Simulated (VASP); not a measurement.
Runs of VASP 6.6.1 on SnO2. The structure is that of space group Pnnm (No. 58), or close to it. The cells are those of the table. 

| cell | gap on the mesh (eV) | pressure (GPa) | largest force (eV/Å) |
| --- | --- | --- | --- |
| a = 4.438, b = 5.008, c = 3.190 Å, 6 atoms | 1.13 | 1.1 | 0.09 |
| a = 4.580, b = 4.866, c = 3.190 Å, 6 atoms | (a) | 1.1 | 0.04 |
| a = 4.509, b = 4.937, c = 3.190 Å, 6 atoms | (b) | 1.1 | 0.06 |
| a = 4.934, b = 4.512, c = 3.190 Å, 6 atoms | 1.15 | 1.1 | 0.07 |
| a = 5.005, b = 4.441, c = 3.190 Å, 6 atoms | 1.12 | 1.1 | 0.10 |

Alike in all rows: task single point; level LDA; potentials or basis VASP PAW LDA potentials, release 64 (Sn_d, O); no spin polarisation; k mesh 6 × 6 × 8; cutoff (eV) 520; smearing gaussian 0.05 eV.

Problem. Fill in the values left out.

Solution. (a) 1.18; (b) 1.16.

Caveats: spin-orbit coupling is left out, which moves the levels of the heavy elements; the stress differs along the axes, from -4 to 6 GPa (at least some runs); the stress differs along the axes, from -3 to 4 GPa (at least some runs).

A k mesh can miss the band edges, and the runs leave out spin-orbit coupling on Sn.

Time and hardware: 5 timed runs behind this (LDA single point; inputs of 6 atoms) needed 56 to 60 s of wall time each (median 59 s), on one MPI rank of Intel Xeon 6975P-C (Granite Rapids). Launch command: `mpirun -np 1 vasp_std > vasp.out`. The hosts were shared with other jobs.
